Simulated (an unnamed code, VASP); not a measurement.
**Two plane-wave programs on AgCl**

```
Ag Cl
1.0
     0.00000    2.78702    2.78702
     2.77315    0.01387    2.77315
     2.77315    2.77315    0.01387
Ag Cl
1 1
Direct
  0.50000 0.50000 0.50000
  0.00000 0.00000 0.00000
```

Change from the starting cell: strain +0.0100 x Voigt [0, 0, 0, 1, 0, 0], atoms carried along.

Alike in both runs: task single point; functional PBE; k mesh 8 × 8 × 8; occupations gaussian, width 0.05 eV; no spin polarisation.

|  | VASP | unnamed code |
| --- | --- | --- |
| version | VASP 6.6.1 | unnamed code |
| potentials or method | VASP PAW PBE potentials, release 64 (Ag, Cl) | scalar-relativistic, plane waves, PAW |
| plane-wave cutoff (eV) | 520 | 420 |
| valence electrons in the cell | 18 | 26 |

The unnamed code gave:

| Quantity | Value |
| --- | --- |
| gap on the k mesh at the Fermi level (eV) | 0.90 |
| least direct gap on the mesh (eV) | 3.18 |
| pressure (GPa) | 1.6 |
| traceless stress, the component that is largest in VASP (GPa) | -0.05 |

What did VASP give for the same quantities?

gap on the k mesh at the Fermi level (eV): 0.90; least direct gap on the mesh (eV): 3.17; pressure (GPa): 1.5; traceless stress, the component that is largest in VASP (GPa): -0.05.

VASP's potentials hold 18 valence electrons a cell and the unnamed code's 26, so a difference there can come from the potentials and not from the codes.

How long it took:

- unnamed code: 4.1 s of wall time on 1 thread (processor not recorded), started by `dft run input.yaml --threads 1 --pin off --max-ram 1228MiB --backend cpu --events-out ev --progress --plain --runs-dir out`.

Each run was timed once on a shared host, so it is rough. A run may also have computed things that aren't shown. The unnamed code was a development build.
